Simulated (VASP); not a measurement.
# CoCl2 in VASP: single point with r2SCAN

Aim: the single point of CoCl2 with r2SCAN.

Everything below comes from runs of VASP 6.6.1. Logs are shortened: lines on timing, memory, paths and dates and some standing lists are left out, and cuts for length are marked.

## Step 1: The cell of the first run

The cell holds an amorphous packing of atoms, 3 atoms: a = 4.099 Å, b = 4.007 Å, c = 4.128 Å, α = 84.59°, β = 91.01°, γ = 100.16°.

## Step 2: Single point, r2SCAN

POSCAR

```
CoCl2
1.0
    4.0527750000     -0.4832910000     -0.3767620000
   -0.2648920000      3.9889490000     -0.2763480000
    0.3859850000      0.6975410000      4.0501990000
Co Cl
1 2
Direct
    0.3159640000      0.9040440000      0.4554690000
    0.8911340000      0.3080040000      0.6535400000
    0.4429280000      0.4744980000      0.0072180000
```

INCAR.step1

```
SYSTEM = CoCl2
  PREC = Accurate
  ENCUT = 520
  ISMEAR = -1
  SIGMA = 0.0836
  LREAL = .False.
  LASPH = .True.
  NELM = 100
  NBANDS = 18
  GGA = PE
  ALGO = Normal
  EDIFF = 1E-4
  LWAVE = .True.
  LCHARG = .False.
```

INCAR.step2

```
SYSTEM = CoCl2
  PREC = Accurate
  ENCUT = 520
  EDIFF = 1E-6
  ISMEAR = -1
  SIGMA = 0.0836
  LREAL = .False.
  LASPH = .True.
  NELM = 100
  ALGO = Normal
  ISIF = 2
  LWAVE = .False.
  LCHARG = .True.
  METAGGA = R2SCAN
  LMIXTAU = .True.
  LELF = .True.
  LVHAR = .True.
  NBANDS = 18
  ISTART = 1
```

KPOINTS

```
Automatic mesh
0
Gamma
  5 5 5
  0 0.5 0
```

Potentials or basis: VASP PAW PBE potentials, release 64 (Co, Cl).

Run with:

```sh
$ cat potpaw_PBE.64/Co/POTCAR potpaw_PBE.64/Cl/POTCAR > POTCAR
$ cp INCAR.step1 INCAR
$ mpirun -np 1 vasp_std > vasp.out
$ cp INCAR.step2 INCAR
$ mpirun -np 1 vasp_std > vasp.out
```

OUTCAR:

```text
SYSTEM = CoCl2
   PREC = Accurate
   ENCUT = 520
   EDIFF = 1E-6
   ISMEAR = -1
   LREAL = .False.
   LASPH = .True.
   NELM = 100
   ISIF = 2
   METAGGA = R2SCAN
   ISTART = 1

 ion  position               nearest neighbor table
   1  0.316  0.904  0.455-   3 2.76   2 2.76   2 2.76   2 2.77   3 2.78   3 2.82
   2  0.891  0.308  0.654-   3 2.58   1 2.76   1 2.76   1 2.77
   3  0.443  0.474  0.007-   2 2.58   1 2.76   1 2.78   1 2.82

  LATTYP: Found a triclinic cell.
 ALAT       =     6.0182890762
 B/A-ratio  =     0.6658494795
 C/A-ratio  =     1.5207431455
 COS(alpha) =     0.0061250443
 COS(beta)  =     0.6173668366
 COS(gamma) =     0.7305735665

  Lattice vectors:

 A1 = (  -0.1210930000,  -4.6864900000,  -3.7738510000)
 A2 = (   0.2648920000,  -3.9889490000,   0.2763480000)
 A3 = (  -4.8247450000,  -0.9117910000,  -7.7236360000)

Analysis of symmetry for initial positions (statically):
=====================================================================
 Subroutine PRICEL returns:
 Original cell was already a primitive cell.

 Routine SETGRP: Setting up the symmetry group for a
 triclinic supercell.

 Subroutine GETGRP returns: Found  1 space group operations
 (whereof  1 operations were pure point group operations)
 out of a pool of  2 trial point group operations.

The static configuration has the point symmetry C_1 .

Analysis of symmetry for dynamics (positions and initial velocities):
=====================================================================
 Subroutine PRICEL returns:
 Original cell was already a primitive cell.

 Routine SETGRP: Setting up the symmetry group for a
 triclinic supercell.

 Subroutine GETGRP returns: Found  1 space group operations
 (whereof  1 operations were pure point group operations)
 out of a pool of  2 trial point group operations.

The dynamic configuration has the point symmetry C_1 .

 Subroutine INISYM returns: Found  1 space group operations
 (whereof  1 operations are pure point group operations),
 and found     1 'primitive' translations

----------------------------------------------------------------------------------------

                                     Primitive cell

  volume of cell :      66.4408

  direct lattice vectors                    reciprocal lattice vectors
     4.052775000 -0.483291000 -0.376762000     0.246065823  0.014542264 -0.025954661
    -0.264892000  3.988949000 -0.276348000     0.025505694  0.249244119 -0.045356489
     0.385985000  0.697541000  4.050199000     0.024630073  0.018358872  0.241392360

  length of vectors
     4.098841909  4.007274649  4.127912282     0.247857844  0.254618111  0.243339187

  position of ions in fractional coordinates (direct lattice)
     0.315964000  0.904044000  0.455469000
     0.891134000  0.308004000  0.653540000
     0.442928000  0.474498000  0.007218000

  ion indices of the primitive-cell ions
   primitive index   ion index
                 1           1
                 2           2
                 3           3

----------------------------------------------------------------------------------------

 KPOINTS: Automatic mesh

Automatic generation of k-mesh.
 Grid dimensions read from file:
 generate k-points for:    5    5    5

 Generating k-lattice:

  Cartesian coordinates                     Fractional coordinates (reciprocal lattice)
     0.049213165  0.002908453 -0.005190932     0.200000000 -0.000000000  0.000000000
     0.005101139  0.049848824 -0.009071298    -0.000000000  0.200000000  0.000000000
     0.004926015  0.003671774  0.048278472     0.000000000  0.000000000  0.200000000

  Length of vectors
     0.049571569  0.050923622  0.048667837

  Shift w.r.t. Gamma in fractional coordinates (k-lattice)
     0.000000000  0.500000000  0.000000000

 Subroutine IBZKPT returns following result:
 ===========================================

 Found     63 irreducible k-points:

 Following reciprocal coordinates:
            Coordinates               Weight
 -0.000000  0.100000  0.000000      2.000000
  0.200000  0.100000  0.000000      2.000000
  0.400000  0.100000  0.000000      2.000000
 -0.400000  0.100000 -0.000000      2.000000
 -0.200000  0.100000 -0.000000      2.000000
 -0.000000  0.300000  0.000000      2.000000
[... 16 lines left out ...]
 -0.200000  0.300000  0.200000      2.000000
 -0.000000  0.500000  0.200000      2.000000
 [... further k-points ...]
   k-points           NKPTS =     63   k-points in BZ     NKDIM =     63   number of bands    NBANDS=     18
   number of dos      NEDOS =    301   number of ions     NIONS =      3
   total plane-waves  NPLWV =  28800
   dimension x,y,z NGX =    30 NGY =   30 NGZ =   32
   dimension x,y,z NGXF=    60 NGYF=   60 NGZF=   64
   ions per type =               1   2
   NGX,Y,Z   is equivalent  to a cutoff of  12.17, 12.45, 12.89 a.u.
   NGXF,Y,Z  is equivalent  to a cutoff of  24.34, 24.89, 25.78 a.u.
 SYSTEM =  CoCl2
   PREC   = accura    normal or accurate (medium, high low for compatibility)
   ISTART =      1    job   : 0-new  1-cont  2-samecut
   ICHARG =      0    charge: 1-file 2-atom 10-const
   ISPIN  =      1    spin polarized calculation?
   LNONCOLLINEAR =      F non collinear calculations
   LSORBIT =      F    spin-orbit coupling
   LASPH  =      T    aspherical Exc in radial PAW
   ENCUT  =  520.0 eV  38.22 Ry    6.18 a.u.   7.62  7.45  7.68*2*pi/ulx,y,z
   NELM   =    100;   NELMIN=  2; NELMDL=  0     # of ELM steps
   EDIFF  = 0.1E-05   stopping-criterion for ELM
   LREAL  =      F    real-space projection
   EDIFFG = 0.1E-04   stopping-criterion for IOM
   NSW    =      0    number of steps for IOM
   IBRION =     -1    ionic relax: 0-MD 1-quasi-New 2-CG
   NFREE  =      0    steps in history (QN), initial steepest desc. (CG)
   ISIF   =      2    stress and relaxation
   ISYM   =      2    0-nonsym 1-usesym 2-fastsym
   POTIM  = 0.5000    time-step for ionic-motion
   TEBEG  =    0.0;   TEEND  =   0.0 temperature during run
   PSTRESS=    0.0 pullay stress
   NELECT =      23.0000    total number of electrons
   NUPDOWN=      -1.0000    fix difference up-down
   EMIN   =  10.00;   EMAX   =-10.00  energy-range for DOS
   EFERMI =   0.00;   METHOD = LEGACY
   ISMEAR =    -1;   SIGMA  =   0.08  broadening in eV -4-tet -1-fermi 0-gaus
   EFERMI_NEDOS =   21; number of points for ismear=-14 and -15
   IALGO  =     38    algorithm
   IMIX   =      4    mixing-type and parameters
     AMIX     =   0.40;   BMIX     =  1.00
     AMIX_MAG =   1.60;   BMIX_MAG =  1.00
  volume/ion in A,a.u.               =      22.15       149.45
  Fermi-wavevector in a.u.,A,eV,Ry     =   1.149492  2.172225 17.977807  1.321332
  Thomas-Fermi vector in A             =   2.286161
   LORBIT       =      0    0 simple, 1 ext, 2 COOP (PROOUT), +10 PAW based schemes
   METAGGA = R2SCAN    functional components
   LHFCALC =     F    Hartree Fock is set to
   AEXX    =    0.0000 exact exchange contribution
   IVDW    =     0    specifies the selected vdW correction
   LEPSILON=     F    determine dielectric tensor
   LRPA    =     F    only Hartree local field effects (RPA)
 non-spin polarized calculation
  energy-cutoff  :      520.00
  volume of cell :       66.44
 maximum number of plane-waves:      1804
   NGX = 15   NGY = 15   NGZ = 15

 number of electron      23.0000002 magnetization

 Free energy of the ion-electron system (eV)
  ---------------------------------------------------
  ext. energy  EPLUGINS =         0.00000000
  ---------------------------------------------------
  free energy    TOTEN  =       -23.23154983 eV

  energy without entropy =      -23.10587215  energy(sigma->0) =      -23.16871099

 E-fermi :   2.5662     XC(G=0):  -9.6667

 val. band max:        2.5501140648   @ k =   0.0000   0.3000   0.2000
 cond. band min:       2.5735774729   @ k =   0.2000  -0.1000   0.4000
 fundamental gap:      0.0234634081
 Fermi energy:         2.5661883824

 k-point     1 :      -0.0000    0.1000    0.0000
  band No.  band energies     occupation
      1     -14.1249      2.00000
      2     -11.7794      2.00000
      3      -2.2197      2.00000
      4      -1.6596      2.00000
      5      -1.1251      2.00000
      6      -0.2685      2.00000
[... 10 lines left out ...]
     17      11.9563      0.00000
     18      12.4263      0.00000

 k-point     2 :       0.2000    0.1000    0.0000
  band No.  band energies     occupation
      1     -13.9211      2.00000
      2     -12.0459      2.00000
      3      -2.3277      2.00000
      4      -1.5745      2.00000
      5      -1.0451      2.00000
      6      -0.2856      2.00000
[... 10 lines left out ...]
     17      11.3212      0.00000
     18      12.6206      0.00000

 k-point     3 :       0.4000    0.1000    0.0000
  band No.  band energies     occupation
      1     -13.3976      2.00000
      2     -12.6693      2.00000
      3      -2.1959      2.00000
      4      -1.5737      2.00000
      5      -0.7752      2.00000
      6      -0.4104      2.00000
[... 10 lines left out ...]
     17      11.1591      0.00000
     18      12.5161      0.00000

 k-point     4 :      -0.4000    0.1000   -0.0000
  band No.  band energies     occupation
      1     -13.4365      2.00000
      2     -12.6289      2.00000
      3      -2.0948      2.00000
      4      -1.5567      2.00000
      5      -0.8058      2.00000
      6      -0.4131      2.00000
[... 375 lines left out ...]
      4      -2.0222      2.00000
      5      -1.3108      2.00000
      6      -0.6669      2.00000
[... 10 lines left out ...]
     17      11.3308      0.00000
     18      12.4006      0.00000

 k-point    23 :      -0.2000    0.3000    0.2000
  band No.  band energies     occupation
      1     -13.7616      2.00000
      2     -12.0924      2.00000
      3      -2.4249      2.00000
      4      -1.8863      2.00000
      5      -1.3610      2.00000
      6      -0.4506      2.00000
[... 10 lines left out ...]
     17      12.1313      0.00000
     18      12.3244      0.00000

 k-point    24 :      -0.0000    0.5000    0.2000
  band No.  band energies     occupation
      1     -13.8347      2.00000
      2     -11.9288      2.00000
      3      -2.7891      2.00000
      4      -2.0360      2.00000
      5      -1.3162      2.00000
      6      -0.5548      2.00000
[... 10 lines left out ...]
     17      11.4623      0.00000
     18      12.1459      0.00000

 [... further k-points ...]

------------------------ aborting loop because EDIFF is reached ----------------------------------------

  FORCE on cell =-STRESS in cart. coord.  units (eV):
  Direction    XX          YY          ZZ          XY          YZ          ZX
  --------------------------------------------------------------------------------------
  -------------------------------------------------------------------------------------
  Total        1.1824040     -6.8192284     -1.5269146     -0.9416877      2.2085625      0.1077224
  in kB       28.5129292   -164.4414142    -36.8205868    -22.7082077     53.2580993      2.5976580
  external PRESSURE =     -57.5830240 kB  Pullay stress =       0.0000000 kB

 VOLUME and BASIS-vectors are now :
 -----------------------------------------------------------------------------
  energy-cutoff  :      520.00
  volume of cell :       66.44
      direct lattice vectors                 reciprocal lattice vectors
     4.052775000 -0.483291000 -0.376762000     0.246065823  0.014542264 -0.025954661
    -0.264892000  3.988949000 -0.276348000     0.025505694  0.249244119 -0.045356489
     0.385985000  0.697541000  4.050199000     0.024630073  0.018358872  0.241392360

 POSITION                                       TOTAL-FORCE (eV/Angst)
 -----------------------------------------------------------------------------------
      1.21686      3.77119      1.47587         0.238795      0.326770      0.088889
      3.78223      1.25381      2.22611         0.143997     -2.439803     -2.217556
      1.67218      1.68372     -0.26877        -0.382793      2.113033      2.128666
 -----------------------------------------------------------------------------------
    total drift:                               -0.003039     -0.002472      0.002899

  FREE ENERGIE OF THE ION-ELECTRON SYSTEM (eV)
  ---------------------------------------------------
  free  energy   TOTEN  =       -23.2315498344 eV

  energy  without entropy=      -23.1058721476  energy(sigma->0) =      -23.16871099
```

Run time: 4.7 min. Hardware: 1 thread of Oxide Virtual Turin-like, shared host; peak memory 0.18 GiB.

Results:

* Free energy: -23.2315 eV
* Pressure: -5.8 GPa
* Largest force: 3.300 eV/Å

Forces in eV/Å, atoms in the order of the input:
```
Co   0.239  0.327  0.089
Cl   0.144 -2.440 -2.218
Cl  -0.383  2.113  2.129
```

Caveat: the PAW data sets were made with another functional, which shifts forces and pressure a little; an odd number of electrons without spin polarisation forces a metal; a magnetic or distorted state may lie lower; the run has no spin polarisation; semilocal functionals often make such compounds metallic where correlation or magnetic order opens a gap, which also shifts bond lengths. Spin polarisation is off, so any magnetic state and its effect on volume and gap are missing.
